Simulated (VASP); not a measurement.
A run of VASP 6.6.1 is set up as follows.

INCAR

```
SYSTEM = GaSb3
PREC = Accurate
ENCUT = 500
EDIFF = 1E-6
ISMEAR = 0
SIGMA = 0.01
LREAL = .False.
LASPH = .True.
NELM = 120
ALGO = Normal
ISIF = 2
LWAVE = .False.
LCHARG = .False.
GGA = PE
NBANDS = 22
GGA_COMPAT = .False.
```

File KPOINTS:

```
Automatic mesh
0
Gamma
  4 4 4
  0 0 0
```

Contents of POSCAR:

```
GaSb3
1.0
    0.0000000000      3.7305950000      3.7305950000
    3.7305950000      0.0000000000      3.7305950000
    3.7305950000      3.7305950000      0.0000000000
Ga Sb
1 3
Direct
    0.0000000000      0.0000000000      0.0000000000
    0.2365973122      0.2634026878      0.2365973122
    0.7500000000      0.7500000000      0.7500000000
    0.5000000000      0.5000000000      0.5000000000
```

Potentials or basis: VASP PAW PBE potentials, release 64 (Ga_d, Sb).

Run with:

```bash
$ cat potpaw_PBE.64/Ga_d/POTCAR potpaw_PBE.64/Sb/POTCAR > POTCAR
$ mpirun -np 1 vasp_std > vasp.out
```

Task: Predict the largest force.

Result: 0.161 eV/Å.

Task: Estimate the band gap on the k mesh.

Result: Zero (bands 14 and 15 overlap by 3.59 eV).

Task: What does it give for the pressure?

Result: -2.4 GPa.

Stress tensor (GPa, compression positive):
```
-2.54  0.00 -0.41
 0.00 -2.05  0.00
-0.41  0.00 -2.54
```

Caveat: the k points lie up to 0.36 Å⁻¹ apart, too coarse for converged energies and pressures of a metal; spin-orbit coupling is left out, which moves the levels of the heavy elements.

Run time: the PBE single point behind this (4 atoms in its input) took 39 s on one MPI rank of Intel Xeon 8481C. The host was shared with other jobs, which can slow a run.
